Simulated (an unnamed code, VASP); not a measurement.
# Li2S: VASP beside the unnamed code

```xyz
3
Lattice="0.0007 2.8432 2.8797 2.8336 -0.0326 2.9129 2.8113 2.8542 -0.0103" Properties=species:S:1:pos:R:3 pbc="T T T"
Li    1.4989    1.3341    1.4132
Li    4.3408    4.3221    4.2825
S     0.0387    0.0666    0.0990
```

Alike in both runs: task single point; functional PBE; k mesh 4 × 4 × 4; no spin polarisation.

```csv
,VASP,unnamed code
version,VASP 6.6.1,unnamed code
potentials or method,"VASP PAW PBE potentials, release 64 (Li_sv, S), cutoff 750 eV","plane waves, PAW"
occupations,"gaussian, width 0.01 eV",fixed
valence electrons in the cell,12,12
```

|  | VASP | unnamed code | unnamed code less VASP |
| --- | --- | --- | --- |
| pressure (GPa) | 0.1 | 0.3 | +0.12 |
| traceless stress, the component that is largest in VASP (GPa) | -1.11 | -1.11 | 0.000 |
| rms of the force components (eV/Å) | 0.270 | 0.268 | -0.0019 |

Atom by atom the forces differ by 0.002 eV/Å (rms over components). The unnamed code's warnings: stress scf threshold loose.

The k mesh is coarse, so the values compare programs but aren't converged.
